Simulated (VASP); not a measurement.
Runs of VASP 6.6.1 on P. The structure is that of space group P6/mmm (No. 191), or close to it. The cells are those of the table. This isn't the form of P at room conditions, which is orthorhombic.

| task | cell | k mesh | cutoff (eV) | gap on the mesh (eV) | pressure (GPa) |
| --- | --- | --- | --- | --- | --- |
| single point | a = 4.542, b = 4.542, c = 2.445 Å, angles 90.0, 90.0, 120.0°, 3 atoms | 9 × 9 × 14 | 520 | none | (a) |
| single point | a = 4.922, b = 4.922, c = 2.650 Å, angles 90.0, 90.0, 120.0°, 3 atoms | 9 × 9 × 14 | 520 | none | -6.1 |
| single point | a = 4.802, b = 4.802, c = 2.585 Å, angles 90.0, 90.0, 120.0°, 3 atoms | 9 × 9 × 14 | 520 | none | -2.5 |
| relaxation of cell and atoms | relaxed from a = 4.414, b = 4.414, c = 2.706 Å, angles 90.0, 90.0, 120.0°, 3 atoms | 8 × 8 × 12 | 500 | none | 0.0 |
| single point | a = 4.740, b = 4.740, c = 2.552 Å, angles 90.0, 90.0, 120.0°, 3 atoms | 9 × 9 × 14 | 520 | none | -0.1 |

Alike in all rows: level BLYP; potentials or basis VASP PAW PBE potentials, release 64 (P); no spin polarisation; smearing fermi-dirac 0.1 eV.

Q: Fill in the values left out.

A: (a) 11.1.

Caveats: the PAW data sets were made with another functional, which shifts forces and pressure a little; an odd number of electrons without spin polarisation forces a metal; a magnetic or distorted state may lie lower; the cell stands under pressure (at least some runs); the cell stands under tension (at least some runs).

A gap of «none» marks levels without a gap at the run's occupations.

Wall-clock times with 3 atoms in the input: BLYP single point (4 runs), 22 to 75 s each; BLYP cell relaxation, 4 min. They ran on one MPI rank of Intel Xeon (Emerald Rapids) or Intel Xeon 8481C. Launch command: `mpirun -np 1 vasp_std > vasp.out`. The times give a sense of scale, and aren't a controlled comparison. The hosts were shared with other jobs.
